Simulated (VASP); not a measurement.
A run of VASP 6.6.1 is set up as follows.

The input INCAR:

```
SYSTEM = Be
ALGO = Normal
EDIFF = 1E-6
ENCUT = 600
GGA = PE
GGA_COMPAT = .False.
ISIF = 2
ISMEAR = -1
LASPH = .True.
LCHARG = .False.
LREAL = .False.
LWAVE = .False.
NBANDS = 9
NELM = 120
PREC = Accurate
SIGMA = 0.08
```

KPOINTS

```
k-points
0
Gamma
  13 13 13
  0 0 0
```

The input POSCAR:

```
Be
1.0
    0.0367270264      2.4668319366      2.4668319366
    2.4668319366      0.0367270264      2.4668319366
    2.4668319366      2.4668319366      0.0367270264
Be
2
Direct
    0.0000000000      0.0000000000      0.0000000000
    0.2500000000      0.2500000000      0.2500000000
```

Potentials or basis: VASP PAW PBE potentials, release 64 (Be).

Command:

```console
$ cat potpaw_PBE.64/Be/POTCAR > POTCAR
$ mpirun -np 1 vasp_std > vasp.out
```

(1) Predict the pressure.

(2) Predict the band gap on the k mesh.

(3) What does it give for the largest force?

Answers

(1) 0.0 GPa.

(2) zero (bands 2 and 3 overlap by 6.05 eV).

(3) 0.192 eV/Å.

Caveat: the cell differs from its parent crystal (equal xy, yz and zx shear strains of +1.5 %).

Timing: the PBE single point behind this (2 atoms in its input) took 48 s on one MPI rank of Intel Xeon 8481C. The host was shared with other jobs.
